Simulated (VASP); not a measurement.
# CdS (P1) in VASP: single point with PBEsol

Aim: the single point of CdS with PBEsol.

Program: VASP 6.6.1. These are calculated values, not measurements. Logs are shortened: lines on timing, memory, paths and dates and some standing lists are left out, and cuts for length are marked.

### 1 The cell of the first run

The typed cell holds 2 atoms: a = 3.842 Å, b = 3.958 Å, c = 4.004 Å, α = 58.85°, β = 60.79°, γ = 60.43°.

### 2 Single point, PBEsol (atoms moved at random and the cell strained at random)

Input file INCAR:

```
SYSTEM = CdS
  PREC = Accurate
  ENCUT = 520
  EDIFF = 1E-6
  ISMEAR = 0
  SIGMA = 0.05
  LREAL = .False.
  LASPH = .True.
  NELM = 100
  ALGO = Normal
  ISIF = 2
  LWAVE = .False.
  LCHARG = .False.
  GGA = PS
  NBANDS = 16
```

Input file KPOINTS:

```
regular mesh
0
Gamma
  12 12 12
  0 0 0
```

Input file POSCAR:

```
CdS
1.0
    0.0224940035      2.7166258548      2.7160752060
    2.8601249321      0.0026155818      2.7359536277
    2.8924755491      2.7688548935     -0.0297350352
Cd S
1 1
Direct
    0.0088023437     -0.0011604493     -0.0015091289
    0.4911976563      0.5011604493      0.5015091289
```

Potentials or basis: VASP PAW PBE potentials, release 64 (Cd, S).

On the command line:

```
$ cat potpaw_PBE.64/Cd/POTCAR potpaw_PBE.64/S/POTCAR > POTCAR
$ mpirun -np 1 vasp_std > vasp.out
```

OUTCAR:

```text
SYSTEM = CdS
   PREC = Accurate
   ENCUT = 520
   EDIFF = 1E-6
   ISMEAR = 0
   LREAL = .False.
   LASPH = .True.
   NELM = 100
   ISIF = 2
   GGA = PS

 ion  position               nearest neighbor table
   1  0.009  0.999  0.998-   2 2.70   2 2.70   2 2.78   2 2.78   2 2.85   2 2.88
   2  0.491  0.501  0.502-   1 2.70   1 2.70   1 2.78   1 2.78   1 2.85   1 2.88

  LATTYP: Found a triclinic cell.
 ALAT       =     3.9266265675
 B/A-ratio  =     0.9962234779
 C/A-ratio  =     0.9783374025
 COS(alpha) =     0.0002493125
 COS(beta)  =     0.4809692493
 COS(gamma) =     0.4863735985

  Lattice vectors:

 A1 = (   2.8376309286,  -2.7140102730,   0.0198784217)
 A2 = (  -0.0323506170,  -2.7662393117,   2.7656886629)
 A3 = (  -0.0224940035,  -2.7166258548,  -2.7160752060)

Analysis of symmetry for initial positions (statically):
=====================================================================
 Subroutine PRICEL returns:
 Original cell was already a primitive cell.

 Routine SETGRP: Setting up the symmetry group for a
 triclinic supercell.

 Subroutine GETGRP returns: Found  1 space group operations
 (whereof  1 operations were pure point group operations)
 out of a pool of  2 trial point group operations.

The static configuration has the point symmetry C_1 .

Analysis of symmetry for dynamics (positions and initial velocities):
=====================================================================
 Subroutine PRICEL returns:
 Original cell was already a primitive cell.

 Routine SETGRP: Setting up the symmetry group for a
 triclinic supercell.

 Subroutine GETGRP returns: Found  1 space group operations
 (whereof  1 operations were pure point group operations)
 out of a pool of  2 trial point group operations.

The dynamic configuration has the point symmetry C_1 .

 Subroutine INISYM returns: Found  1 space group operations
 (whereof  1 operations are pure point group operations),
 and found     1 'primitive' translations

----------------------------------------------------------------------------------------

                                     Primitive cell

  volume of cell :      43.0479

  direct lattice vectors                    reciprocal lattice vectors
     0.022494004  2.716625855  2.716075206    -0.175979127  0.185809764  0.183788308
     2.860124932  0.002615582  2.735953628     0.176575224 -0.182514021  0.181088662
     2.892475549  2.768854893 -0.029735035     0.172492824  0.179027718 -0.180492565

  length of vectors
     3.841565637  3.957999965  4.004229813     0.315074695  0.311902678  0.307216966

  position of ions in fractional coordinates (direct lattice)
     0.008802344  0.998839551  0.998490871
     0.491197656  0.501160449  0.501509129

  ion indices of the primitive-cell ions
   primitive index   ion index
                 1           1
                 2           2

----------------------------------------------------------------------------------------

 KPOINTS: regular mesh

Automatic generation of k-mesh.
 Grid dimensions read from file:
 generate k-points for:   12   12   12

 Generating k-lattice:

  Cartesian coordinates                     Fractional coordinates (reciprocal lattice)
    -0.014664927  0.015484147  0.015315692     0.083333333  0.000000000  0.000000000
     0.014714602 -0.015209502  0.015090722    -0.000000000  0.083333333 -0.000000000
     0.014374402  0.014918976 -0.015041047     0.000000000  0.000000000  0.083333333

  Length of vectors
     0.026256225  0.025991890  0.025601414

  Shift w.r.t. Gamma in fractional coordinates (k-lattice)
     0.000000000  0.000000000  0.000000000

 Subroutine IBZKPT returns following result:
 ===========================================

 Found    868 irreducible k-points:

 Following reciprocal coordinates:
            Coordinates               Weight
  0.000000  0.000000  0.000000      1.000000
  0.083333 -0.000000  0.000000      2.000000
  0.166667 -0.000000 -0.000000      2.000000
  0.250000 -0.000000  0.000000      2.000000
  0.333333 -0.000000  0.000000      2.000000
  0.416667  0.000000  0.000000      2.000000
[... 16 lines left out ...]
  0.250000  0.166667  0.000000      2.000000
  0.333333  0.166667  0.000000      2.000000
 [... further k-points ...]
   k-points           NKPTS =    868   k-points in BZ     NKDIM =    868   number of bands    NBANDS=     16
   number of dos      NEDOS =    301   number of ions     NIONS =      2
   total plane-waves  NPLWV =  27000
   dimension x,y,z NGX =    30 NGY =   30 NGZ =   30
   dimension x,y,z NGXF=    60 NGYF=   60 NGZF=   60
   ions per type =               1   1
   NGX,Y,Z   is equivalent  to a cutoff of  12.98, 12.60, 12.46 a.u.
   NGXF,Y,Z  is equivalent  to a cutoff of  25.97, 25.20, 24.91 a.u.
 SYSTEM =  CdS
   PREC   = accura    normal or accurate (medium, high low for compatibility)
   ISTART =      0    job   : 0-new  1-cont  2-samecut
   ICHARG =      2    charge: 1-file 2-atom 10-const
   ISPIN  =      1    spin polarized calculation?
   LNONCOLLINEAR =      F non collinear calculations
   LSORBIT =      F    spin-orbit coupling
   LASPH  =      T    aspherical Exc in radial PAW
   ENCUT  =  520.0 eV  38.22 Ry    6.18 a.u.   7.14  7.36  7.45*2*pi/ulx,y,z
   NELM   =    100;   NELMIN=  2; NELMDL= -5     # of ELM steps
   EDIFF  = 0.1E-05   stopping-criterion for ELM
   LREAL  =      F    real-space projection
   EDIFFG = 0.1E-04   stopping-criterion for IOM
   NSW    =      0    number of steps for IOM
   IBRION =     -1    ionic relax: 0-MD 1-quasi-New 2-CG
   NFREE  =      0    steps in history (QN), initial steepest desc. (CG)
   ISIF   =      2    stress and relaxation
   ISYM   =      2    0-nonsym 1-usesym 2-fastsym
   POTIM  = 0.5000    time-step for ionic-motion
   TEBEG  =    0.0;   TEEND  =   0.0 temperature during run
   PSTRESS=    0.0 pullay stress
   NELECT =      18.0000    total number of electrons
   NUPDOWN=      -1.0000    fix difference up-down
   EMIN   =  10.00;   EMAX   =-10.00  energy-range for DOS
   EFERMI =   0.00;   METHOD = LEGACY
   ISMEAR =     0;   SIGMA  =   0.05  broadening in eV -4-tet -1-fermi 0-gaus
   EFERMI_NEDOS =   21; number of points for ismear=-14 and -15
   IALGO  =     38    algorithm
   IMIX   =      4    mixing-type and parameters
     AMIX     =   0.40;   BMIX     =  1.00
     AMIX_MAG =   1.60;   BMIX_MAG =  1.00
  volume/ion in A,a.u.               =      21.52       145.25
  Fermi-wavevector in a.u.,A,eV,Ry     =   1.224188  2.313381 20.390197  1.498637
  Thomas-Fermi vector in A             =   2.359272
   LORBIT       =      0    0 simple, 1 ext, 2 COOP (PROOUT), +10 PAW based schemes
   GGA     = PS    functional components
   LHFCALC =     F    Hartree Fock is set to
   AEXX    =    0.0000 exact exchange contribution
   IVDW    =     0    specifies the selected vdW correction
   LEPSILON=     F    determine dielectric tensor
   LRPA    =     F    only Hartree local field effects (RPA)
 non-spin polarized calculation
 Gauss-broadening in eV      SIGMA  =   0.05
  energy-cutoff  :      520.00
  volume of cell :       43.05
 maximum number of plane-waves:      1173
 NGX is ok and might be reduce to    30

 number of electron      17.9999998 magnetization

 Free energy of the ion-electron system (eV)
  ---------------------------------------------------
  ext. energy  EPLUGINS =         0.00000000
  ---------------------------------------------------
  free energy    TOTEN  =        -6.56688531 eV

  energy without entropy =       -6.56675985  energy(sigma->0) =       -6.56682258

 E-fermi :   2.4904     XC(G=0): -10.3550

 val. band max:        2.4673259285   @ k =   0.0000  -0.1667   0.2500
 cond. band min:       2.5991685834   @ k =  -0.0000   0.5000   0.5000
 fundamental gap:      0.1318426549
 Fermi energy:         2.4903807925

 k-point     1 :       0.0000    0.0000    0.0000
  band No.  band energies     occupation
      1     -10.1716      2.00000
      2      -5.2174      2.00000
      3      -5.1890      2.00000
      4      -5.1729      2.00000
      5      -5.1608      2.00000
      6      -5.1536      2.00000
[... 8 lines left out ...]
     15      13.4207      0.00000
     16      13.6806      0.00000

 k-point     2 :       0.0833   -0.0000    0.0000
  band No.  band energies     occupation
      1     -10.1142      2.00000
      2      -5.2106      2.00000
      3      -5.2073      2.00000
      4      -5.1850      2.00000
      5      -5.1567      2.00000
      6      -5.1542      2.00000
[... 8 lines left out ...]
     15      12.7792      0.00000
     16      13.2738      0.00000

 k-point     3 :       0.1667   -0.0000   -0.0000
  band No.  band energies     occupation
      1      -9.9499      2.00000
      2      -5.2653      2.00000
      3      -5.2374      2.00000
      4      -5.2023      2.00000
      5      -5.1390      2.00000
      6      -5.1260      2.00000
[... 8 lines left out ...]
     15      12.4873      0.00000
     16      12.9591      0.00000

 k-point     4 :       0.2500   -0.0000    0.0000
  band No.  band energies     occupation
      1      -9.7042      2.00000
      2      -5.3437      2.00000
      3      -5.3016      2.00000
      4      -5.2343      2.00000
      5      -5.0907      2.00000
      6      -5.0839      2.00000
[... 8 lines left out ...]
     15      12.9348      0.00000
     16      13.1762      0.00000
[... 324 lines left out ...]
 k-point    22 :       0.1667    0.1667    0.0000
  band No.  band energies     occupation
      1      -9.8851      2.00000
      2      -5.3343      2.00000
      3      -5.1965      2.00000
      4      -5.1630      2.00000
      5      -5.1455      2.00000
      6      -5.1214      2.00000
[... 8 lines left out ...]
     15      14.3940      0.00000
     16      14.9177      0.00000

 k-point    23 :       0.2500    0.1667    0.0000
  band No.  band energies     occupation
      1      -9.7212      2.00000
      2      -5.3684      2.00000
      3      -5.2136      2.00000
      4      -5.1811      2.00000
      5      -5.1141      2.00000
      6      -5.0820      2.00000
[... 8 lines left out ...]
     15      14.3687      0.00000
     16      15.2734      0.00000

 k-point    24 :       0.3333    0.1667    0.0000
  band No.  band energies     occupation
      1      -9.5096      2.00000
      2      -5.3773      2.00000
      3      -5.2401      2.00000
      4      -5.2304      2.00000
      5      -5.0733      2.00000
      6      -5.0296      2.00000
[... 8 lines left out ...]
     15      14.7807      0.00000
     16      15.2757      0.00000

 [... further k-points ...]

------------------------ aborting loop because EDIFF is reached ----------------------------------------

  FORCE on cell =-STRESS in cart. coord.  units (eV):
  Direction    XX          YY          ZZ          XY          YZ          ZX
  --------------------------------------------------------------------------------------
  -------------------------------------------------------------------------------------
  Total       -1.8405440     -1.2868587     -1.2834610     -0.1628632      0.1624497      0.0333555
  in kB      -68.5022079    -47.8948923    -47.7684382     -6.0615151      6.0461286      1.2414413
  external PRESSURE =     -54.7218461 kB  Pullay stress =       0.0000000 kB

 VOLUME and BASIS-vectors are now :
 -----------------------------------------------------------------------------
  energy-cutoff  :      520.00
  volume of cell :       43.05
      direct lattice vectors                 reciprocal lattice vectors
     0.022494004  2.716625855  2.716075206    -0.175979127  0.185809764  0.183788308
     2.860124932  0.002615582  2.735953628     0.176575224 -0.182514021  0.181088662
     2.892475549  2.768854893 -0.029735035     0.172492824  0.179027718 -0.180492565

 POSITION                                       TOTAL-FORCE (eV/Angst)
 -----------------------------------------------------------------------------------
      5.74511      2.79120      2.72700        -0.006750     -0.049816     -0.053305
      2.89503      2.72432      2.69037         0.006750      0.049816      0.053305
 -----------------------------------------------------------------------------------
    total drift:                                0.000024     -0.000355     -0.000082

  FREE ENERGIE OF THE ION-ELECTRON SYSTEM (eV)
  ---------------------------------------------------
  free  energy   TOTEN  =        -6.5668853085 eV

  energy  without entropy=       -6.5667598468  energy(sigma->0) =       -6.56682258
```

It took 5.9 min on 1 thread of Intel Xeon 6975P-C (Granite Rapids), shared host; peak memory 0.64 GiB.

Results:

```yaml
Free_energy: -6.5669 eV
Pressure: -5.5 GPa
Largest_force: 0.073 eV/Å
Band_gap_on_the_k_mesh: zero (bands 9 and 10 overlap by 0.06 eV)
```

Forces in eV/Å, atoms in the order of the input:
```
Cd  -0.007 -0.050 -0.053
S    0.007  0.050  0.053
```

Stress tensor (GPa, compression positive):
```
-6.85 -0.61  0.12
-0.61 -4.79  0.60
 0.12  0.60 -4.78
```

Caveat: the cell differs from its parent crystal (atoms moved at random and the cell strained at random); the cell stands under tension; semilocal functionals underestimate gaps, and a narrow one can read as zero; the PAW data sets were made with another functional, which shifts forces and pressure a little.

The gap in the log of VASP goes by the Fermi energy; the results here count the filled bands.